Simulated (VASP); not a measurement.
**Te: single point with PBEsol**

The system is Te.

```
Te
1.0
     0.00000    3.38162    3.38162
     3.38162    0.00000    3.38162
     3.38162    3.38162    0.00000
Te
2
Direct
  0.87500 0.87500 0.87500
  0.12500 0.12500 0.12500
```

This isn't the form of Te at room conditions, which is trigonal, of chains.

| Item | Value |
| --- | --- |
| Program | VASP 6.6.1 |
| Task | single point |
| Functional | PBEsol |
| Potentials or basis | VASP PAW PBE potentials, release 64 (Te) |
| Cutoff | 520 eV |
| k mesh | 10 × 10 × 10 |
| Occupations | fermi-dirac, width 0.1 eV |
| Spin | no spin polarisation |

- Pressure: 5.2 GPa
- Band gap on the k mesh: zero (bands 6 and 7 overlap by 1.21 eV)

Levels at points of the mesh, in eV from the Fermi level:
| k point | band 2 | band 3 | band 4 | band 5 | band 6 | band 7 | band 8 | band 9 | band 10 | band 11 |
| --- | --- | --- | --- | --- | --- | --- | --- | --- | --- | --- |
| (0.00, 0.00, 0.00) | -8.17 | -3.51 | -3.51 | -3.51 | -0.91 | -0.91 | -0.91 | 3.37 | 5.78 | 5.78 |
| (0.50, 0.00, 0.00) | -10.60 | -4.25 | -4.25 | -3.91 | 0.19 | 0.19 | 2.29 | 5.19 | 5.56 | 6.32 |
| (0.50, 0.50, 0.00) | -11.90 | -5.04 | -5.04 | -1.89 | -1.89 | 2.54 | 2.54 | 5.22 | 5.22 | 7.66 |

Wall time 18 s on 1 thread of Intel(R) Xeon(R) Platinum 8488C (Sapphire Rapids), on a shared host, peak memory 0.21 GiB.

Caveat: the cell stands under pressure; the PAW data sets were made with another functional, which shifts forces and pressure a little; spin-orbit coupling is left out, which moves the levels of the heavy elements.
